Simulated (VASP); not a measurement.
Here is a VASP 6.6.1 calculation.

File INCAR:

```
SYSTEM = ZnS
  PREC = Accurate
  ENCUT = 500
  EDIFF = 1E-8
  ISMEAR = 0
  SIGMA = 0.01
  LREAL = .FALSE.
  LASPH = .TRUE.
  NELM = 120
  ALGO = Normal
  ISIF = 2
  LWAVE = .FALSE.
  LCHARG = .TRUE.
  GGA = PE
  NBANDS = 16
  IBRION = 8
  NSW = 1
  GGA_COMPAT = .FALSE.
```

File KPOINTS:

```
Automatic mesh
0
G
  10 10 10
  0 0 0
```

File POSCAR:

```
ZnS
1.0
    0.0000000000      2.7217981017      2.7217981017
    2.7217981017      0.0000000000      2.7217981017
    2.7217981017      2.7217981017      0.0000000000
Zn S
1 1
Direct
    0.2500000000      0.2500000000      0.2500000000
    0.0000000000      0.0000000000      0.0000000000
```

Potentials or basis: VASP PAW PBE potentials, release 64 (Zn, S).

Command:

```console
$ cat potpaw_PBE.64/Zn/POTCAR potpaw_PBE.64/S/POTCAR > POTCAR
$ mpirun -np 1 vasp_std > vasp.out
```

(1) Predict the highest phonon frequency at Γ, LO-TO splitting left out.

Results:

(1) 260 cm⁻¹.

Time and hardware: the PBE phonon run behind this took 9.1 min of wall time on one MPI rank of Intel Xeon 8259CL. The host was shared, so the time is rough.
